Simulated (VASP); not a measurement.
# Ni (Fm-3m) in VASP: single point with PBE+U

Aim: the single point of Ni with PBE+U.

Everything below comes from runs of VASP 6.6.1. Logs are shortened: lines on timing, memory, paths and dates and some standing lists are left out, and cuts for length are marked.

## Step 1: The cell of the first run

It takes space group Fm-3m (No. 225, cubic). Conventional cell: a = 3.517 Å, b = 3.517 Å, c = 3.517 Å, α = 90.00°, β = 90.00°, γ = 90.00°. Within 3.3 Å of Ni (site symmetry m-3m) lie 12 Ni at 2.49 Å.

## Step 2: Single point, PBE+U, collinear spin, antiferromagnetic start

Contents of INCAR:

```
SYSTEM = Ni
  ALGO = Normal
  EDIFF = 1E-6
  ENCUT = 600
  GGA = PE
  GGA_COMPAT = .False.
  ISIF = 2
  ISMEAR = -1
  ISPIN = 2
  LASPH = .True.
  LCHARG = .False.
  LDAU = .True.
  LDAUJ = 0
  LDAUL = 2
  LDAUPRINT = 1
  LDAUTYPE = 2
  LDAUU = 6
  LMAXMIX = 4
  LORBIT = 11
  LREAL = .False.
  LWAVE = .False.
  MAGMOM = 4 -4
  NBANDS = 21
  NELM = 200
  PREC = Accurate
  SIGMA = 0.05
```

Contents of KPOINTS:

```
k-points
0
Gamma
  6 6 4
  0 0 0
```

Contents of POSCAR:

```
Ni
1.0
    2.4871602571      0.0000000000      0.0000000000
    0.0000000000      2.4871602571      0.0000000000
    0.0000000000      0.0000000000      3.5173757673
Ni
2
Direct
    0.0000000000      0.0000000000      0.0000000000
    0.5000000000      0.5000000000      0.5000000000
```

Potentials or basis: VASP PAW PBE potentials, release 64 (Ni).

Command:

```console
cat potpaw_PBE.64/Ni/POTCAR > POTCAR
mpirun -np 1 vasp_std > vasp.out
```

OUTCAR:

```text
SYSTEM = Ni
   EDIFF = 1E-6
   ENCUT = 600
   GGA = PE
   ISIF = 2
   ISMEAR = -1
   ISPIN = 2
   LASPH = .True.
   LORBIT = 11
   LREAL = .False.
   NELM = 200
   PREC = Accurate

 ion  position               nearest neighbor table
   1  0.000  0.000  0.000-   2 2.49   2 2.49   2 2.49   2 2.49   2 2.49   2 2.49   2 2.49   2 2.49

   2  0.500  0.500  0.500-   1 2.49   1 2.49   1 2.49   1 2.49   1 2.49   1 2.49   1 2.49   1 2.49

  LATTYP: Found a simple tetragonal cell.
 ALAT       =     2.4871602571
 C/A-ratio  =     1.4142135623

  Lattice vectors:

 A1 = (   2.4871602571,   0.0000000000,   0.0000000000)
 A2 = (   0.0000000000,   2.4871602571,   0.0000000000)
 A3 = (   0.0000000000,   0.0000000000,   3.5173757673)

Analysis of symmetry for initial positions (statically):
=====================================================================
 Subroutine PRICEL returns following result:

  LATTYP: Found a face centered cubic cell.
 ALAT       =     3.5173757673
[... 12 lines left out ...]
 Subroutine GETGRP returns: Found 16 space group operations
 (whereof 16 operations were pure point group operations)
 out of a pool of 16 trial point group operations.

The static configuration has the point symmetry D_4h.

Analysis of symmetry for dynamics (positions and initial velocities):
=====================================================================
 Subroutine PRICEL returns following result:

  LATTYP: Found a face centered cubic cell.
 ALAT       =     3.5173757673
[... 12 lines left out ...]
 Subroutine GETGRP returns: Found 16 space group operations
 (whereof 16 operations were pure point group operations)
 out of a pool of 16 trial point group operations.

The dynamic configuration has the point symmetry D_4h.

Analysis of structural, dynamic, and magnetic symmetry:
=====================================================================
 Subroutine PRICEL returns following result:

  LATTYP: Found a face centered cubic cell.
 ALAT       =     3.5173757673
[... 12 lines left out ...]
 Subroutine GETGRP returns: Found 16 space group operations
 (whereof 16 operations were pure point group operations)
 out of a pool of 16 trial point group operations.

The overall configuration has the point symmetry D_4h.

 Subroutine INISYM returns: Found 16 space group operations
 (whereof 16 operations are pure point group operations),
 and found     2 'primitive' translations

----------------------------------------------------------------------------------------

                                     Primitive cell

  volume of cell :      10.8792

  direct lattice vectors                    reciprocal lattice vectors
    -1.243580129 -1.243580129 -1.758687884    -0.402064964  0.000000000 -0.284302863
     1.243580129 -1.243580129 -1.758687884     0.402064964  0.000000000 -0.284302863
     0.000000000 -2.487160257  0.000000000     0.000000000 -0.402064964  0.284302863

  length of vectors
     2.487160257  2.487160257  2.487160257     0.492427003  0.492427003  0.492427003

  position of ions in fractional coordinates (direct lattice)
     0.000000000  0.000000000  0.000000000

  ion indices of the primitive-cell ions
   primitive index   ion index
                 1           1

----------------------------------------------------------------------------------------
[... 123 lines left out ...]
 -0.0000 -0.0000  0.0000  0.9420 -0.0000
 -0.0000 -0.0000  0.0000 -0.0000  0.9453

spin component  2

  0.1446 -0.0000  0.0000  0.0000  0.0000
 -0.0000  0.9232  0.0000 -0.0000 -0.0000
  0.0000  0.0000  0.9210 -0.0000  0.0000
  0.0000 -0.0000 -0.0000  0.9232 -0.0000
  0.0000 -0.0000  0.0000 -0.0000  0.9279

 occupancies and eigenvectors

  o =  0.1446  v =  0.0000  0.0000  0.0000  0.0000  0.0000  1.0000  0.0000  0.0000  0.0000  0.0000      0.0000  0.0000  0.0000  0.0000  0.0000  0.0000  0.0000  0.0000  0.0000  0.0000
  o =  0.9210  v =  0.0000  0.0000  0.0000  0.0000  0.0000  0.0000  0.0000 -1.0000 -0.0000  0.0000      0.0000  0.0000  0.0000  0.0000  0.0000  0.0000  0.0000  0.0000  0.0000  0.0000
  o =  0.9219  v =  0.0000  0.0000 -1.0000 -0.0000  0.0000  0.0000  0.0000  0.0000  0.0000  0.0000      0.0000  0.0000  0.0000  0.0000  0.0000  0.0000  0.0000  0.0000  0.0000  0.0000
  o =  0.9232  v =  0.0000  0.0000  0.0000  0.0000  0.0000  0.0000 -0.9995 -0.0000  0.0304  0.0000      0.0000  0.0000  0.0000  0.0000  0.0000  0.0000  0.0000  0.0000  0.0000  0.0000
  o =  0.9232  v =  0.0000  0.0000  0.0000  0.0000  0.0000  0.0000  0.0304 -0.0000  0.9995  0.0000      0.0000  0.0000  0.0000  0.0000  0.0000  0.0000  0.0000  0.0000  0.0000  0.0000
  o =  0.9279  v =  0.0000  0.0000  0.0000  0.0000  0.0000  0.0000 -0.0000 -0.0000  0.0000 -1.0000      0.0000  0.0000  0.0000  0.0000  0.0000  0.0000  0.0000  0.0000  0.0000  0.0000
  o =  0.9420  v =  0.0000 -0.9995 -0.0000  0.0320  0.0000  0.0000  0.0000  0.0000  0.0000  0.0000      0.0000  0.0000  0.0000  0.0000  0.0000  0.0000  0.0000  0.0000  0.0000  0.0000
  o =  0.9420  v =  0.0000  0.0320 -0.0000  0.9995  0.0000  0.0000  0.0000  0.0000  0.0000  0.0000      0.0000  0.0000  0.0000  0.0000  0.0000  0.0000  0.0000  0.0000  0.0000  0.0000
  o =  0.9453  v =  0.0000 -0.0000 -0.0000  0.0000 -1.0000  0.0000  0.0000  0.0000  0.0000  0.0000      0.0000  0.0000  0.0000  0.0000  0.0000  0.0000  0.0000  0.0000  0.0000  0.0000
  o =  0.9612  v =  1.0000  0.0000  0.0000  0.0000  0.0000  0.0000  0.0000  0.0000  0.0000  0.0000      0.0000  0.0000  0.0000  0.0000  0.0000  0.0000  0.0000  0.0000  0.0000  0.0000

atom =   2  type =  1  l = 2

 onsite density matrix

spin component  1

  0.1446  0.0000 -0.0000  0.0000 -0.0000
  0.0000  0.9232 -0.0000 -0.0000  0.0000
 -0.0000 -0.0000  0.9210 -0.0000  0.0000
  0.0000 -0.0000 -0.0000  0.9232 -0.0000
 -0.0000  0.0000  0.0000 -0.0000  0.9279

spin component  2

  0.9612  0.0000 -0.0000 -0.0000 -0.0000
  0.0000  0.9420  0.0000 -0.0000 -0.0000
 -0.0000  0.0000  0.9219  0.0000  0.0000
 -0.0000 -0.0000  0.0000  0.9420 -0.0000
 -0.0000 -0.0000  0.0000 -0.0000  0.9453

 occupancies and eigenvectors

  o =  0.1446  v =  1.0000  0.0000  0.0000  0.0000  0.0000  0.0000  0.0000  0.0000  0.0000  0.0000      0.0000  0.0000  0.0000  0.0000  0.0000  0.0000  0.0000  0.0000  0.0000  0.0000
  o =  0.9210  v =  0.0000 -0.0000 -1.0000  0.0000  0.0000  0.0000  0.0000  0.0000  0.0000  0.0000      0.0000  0.0000  0.0000  0.0000  0.0000  0.0000  0.0000  0.0000  0.0000  0.0000
  o =  0.9219  v =  0.0000  0.0000  0.0000  0.0000  0.0000  0.0000 -0.0000  1.0000 -0.0000  0.0000      0.0000  0.0000  0.0000  0.0000  0.0000  0.0000  0.0000  0.0000  0.0000  0.0000
  o =  0.9232  v =  0.0000  0.9852  0.0000  0.1716 -0.0000  0.0000  0.0000  0.0000  0.0000  0.0000      0.0000  0.0000  0.0000  0.0000  0.0000  0.0000  0.0000  0.0000  0.0000  0.0000
  o =  0.9232  v =  0.0000 -0.1716  0.0000  0.9852 -0.0000  0.0000  0.0000  0.0000  0.0000  0.0000      0.0000  0.0000  0.0000  0.0000  0.0000  0.0000  0.0000  0.0000  0.0000  0.0000
  o =  0.9279  v =  0.0000 -0.0000 -0.0000 -0.0000 -1.0000  0.0000  0.0000  0.0000  0.0000  0.0000      0.0000  0.0000  0.0000  0.0000  0.0000  0.0000  0.0000  0.0000  0.0000  0.0000
  o =  0.9420  v =  0.0000  0.0000  0.0000  0.0000  0.0000  0.0000  0.9776  0.0000  0.2103  0.0000      0.0000  0.0000  0.0000  0.0000  0.0000  0.0000  0.0000  0.0000  0.0000  0.0000
  o =  0.9420  v =  0.0000  0.0000  0.0000  0.0000  0.0000  0.0000  0.2103 -0.0000 -0.9776  0.0000      0.0000  0.0000  0.0000  0.0000  0.0000  0.0000  0.0000  0.0000  0.0000  0.0000
  o =  0.9453  v =  0.0000  0.0000  0.0000  0.0000  0.0000  0.0000  0.0000  0.0000 -0.0000 -1.0000      0.0000  0.0000  0.0000  0.0000  0.0000  0.0000  0.0000  0.0000  0.0000  0.0000
  o =  0.9612  v =  0.0000  0.0000  0.0000  0.0000  0.0000  1.0000  0.0000  0.0000  0.0000  0.0000      0.0000  0.0000  0.0000  0.0000  0.0000  0.0000  0.0000  0.0000  0.0000  0.0000

 number of electron      19.9999983 magnetization      -0.0000000

 Free energy of the ion-electron system (eV)
  ---------------------------------------------------
  ext. energy  EPLUGINS =         0.00000000
  ---------------------------------------------------
  free energy    TOTEN  =        -4.60529645 eV

  energy without entropy =       -4.59164525  energy(sigma->0) =       -4.59847085

 E-fermi :   9.1547     XC(G=0): -13.1451

 val. band max:        9.1275115931   @ k =   0.5000   0.1667   0.2500
 cond. band min:       9.1787738973   @ k =   0.5000   0.1667   0.0000
 fundamental gap:      0.0512623041
 Fermi energy:         9.1546562498

 spin component 1

 k-point     1 :       0.0000    0.0000    0.0000
  band No.  band energies     occupation
      1       0.3935      1.00000
      2       3.0522      1.00000
      3       3.4074      1.00000
      4       4.9004      1.00000
      5       4.9384      1.00000
      6       5.4913      1.00000
[... 1145 lines left out ...]
     20      34.0369      0.00000
     21      34.1626      0.00000

 [... further k-points ...]

------------------------ aborting loop because EDIFF is reached ----------------------------------------

  FORCE on cell =-STRESS in cart. coord.  units (eV):
  Direction    XX          YY          ZZ          XY          YZ          ZX
  --------------------------------------------------------------------------------------
  -------------------------------------------------------------------------------------
  Total        0.4527227      0.4527227      1.5554681     -0.0000000      0.0000000      0.0000000
  in kB       33.3362378     33.3362378    114.5368918     -0.0000000      0.0000000      0.0000000
  external PRESSURE =      60.4031225 kB  Pullay stress =       0.0000000 kB

 VOLUME and BASIS-vectors are now :
 -----------------------------------------------------------------------------
  energy-cutoff  :      600.00
  volume of cell :       21.76
      direct lattice vectors                 reciprocal lattice vectors
     2.487160257  0.000000000  0.000000000     0.402064964  0.000000000  0.000000000
     0.000000000  2.487160257  0.000000000     0.000000000  0.402064964  0.000000000
     0.000000000  0.000000000  3.517375767     0.000000000  0.000000000  0.284302863

 POSITION                                       TOTAL-FORCE (eV/Angst)
 -----------------------------------------------------------------------------------
      0.00000      0.00000      0.00000         0.000000      0.000000     -0.000000
      1.24358      1.24358      1.75869        -0.000000     -0.000000      0.000000
 -----------------------------------------------------------------------------------
    total drift:                               -0.000000      0.000000      0.000000

  FREE ENERGIE OF THE ION-ELECTRON SYSTEM (eV)
  ---------------------------------------------------
  free  energy   TOTEN  =        -4.6052964544 eV

  energy  without entropy=       -4.5916452491  energy(sigma->0) =       -4.59847085

 total charge

# of ion       s       p       d       tot
------------------------------------------
    1        0.478   0.450   8.522   9.450
    2        0.478   0.450   8.522   9.450
--------------------------------------------------
tot          0.956   0.901  17.043  18.900

 magnetization (x)

# of ion       s       p       d       tot
------------------------------------------
    1        0.012  -0.004   0.872   0.881
    2       -0.012   0.004  -0.872  -0.881
--------------------------------------------------
tot          0.000   0.000   0.000   0.000
```

Wall time 30 s (1 thread of Intel Xeon 8481C, shared host); peak memory 0.15 GiB.

Results:

```
Free energy                                           : -4.6053 eV
Pressure                                              : 6.0 GPa
Band gap on the k mesh                                : zero (filled and empty bands overlap)
Net moment                                            : 0.00 μB per cell
Site moments                                          : Ni +0.88, -0.88 μB
Valence electrons inside the program's atomic spheres : Ni 9.45
```

Levels at points of the mesh, in eV from the Fermi level:
Spin up:
```csv
k point,band 7,band 8,band 9,band 10,band 11,band 12,band 13,band 14
"(0.00, 0.00, 0.00)",-3.66,-2.18,-1.45,-1.45,2.87,3.07,8.53,15.12
"(0.50, 0.00, 0.00)",-3.52,-2.85,-2.10,0.05,0.45,2.09,11.01,11.15
"(0.50, 0.50, 0.00)",-1.62,-1.49,-1.49,0.43,2.67,2.67,8.19,10.55
"(0.00, 0.00, 0.50)",-3.04,-2.90,-2.33,-2.32,-2.32,3.05,18.59,18.76
"(0.50, 0.00, 0.50)",-2.00,-1.85,-1.56,-0.07,-0.07,2.34,5.22,5.23
"(0.50, 0.50, 0.50)",-2.51,-1.97,-1.88,-0.80,7.46,7.46,7.52,7.52
```
Spin down:
```csv
k point,band 6,band 7,band 8,band 9,band 10,band 11,band 12,band 13,band 14,band 15
"(0.00, 0.00, 0.00)",-3.66,-3.66,-2.18,-1.45,-1.45,2.87,3.07,8.53,15.12,15.12
"(0.50, 0.00, 0.00)",-3.85,-3.52,-2.85,-2.10,0.05,0.45,2.09,11.01,11.15,12.30
"(0.50, 0.50, 0.00)",-1.97,-1.62,-1.49,-1.49,0.43,2.67,2.67,8.19,10.55,14.93
"(0.00, 0.00, 0.50)",-3.04,-3.04,-2.90,-2.33,-2.32,-2.32,3.05,18.59,18.76,18.76
"(0.50, 0.00, 0.50)",-3.01,-2.00,-1.85,-1.56,-0.07,-0.07,2.34,5.22,5.23,22.23
"(0.50, 0.50, 0.50)",-2.57,-2.51,-1.97,-1.88,-0.80,7.46,7.46,7.52,7.52,8.64
```

Eigenvalues of the final occupation matrices:
```csv
site,spin,trace,eigenvalues
site 1 d,1,4.71,0.92 0.94 0.94 0.95 0.96
site 1 d,2,3.84,0.14 0.92 0.92 0.92 0.93
site 2 d,1,3.84,0.14 0.92 0.92 0.92 0.93
site 2 d,2,4.71,0.92 0.94 0.94 0.95 0.96
```

Caveat: the k points lie up to 0.45 Å⁻¹ apart, too coarse for converged energies and pressures of a metal; the antiferromagnetic order is the one typed at the start, and another may lie lower; the U is typed as a test and isn't derived for this compound. The state reached can hang on the start; a lower one may exist.

The gap in the log of VASP goes by the Fermi energy; the results here count the filled bands.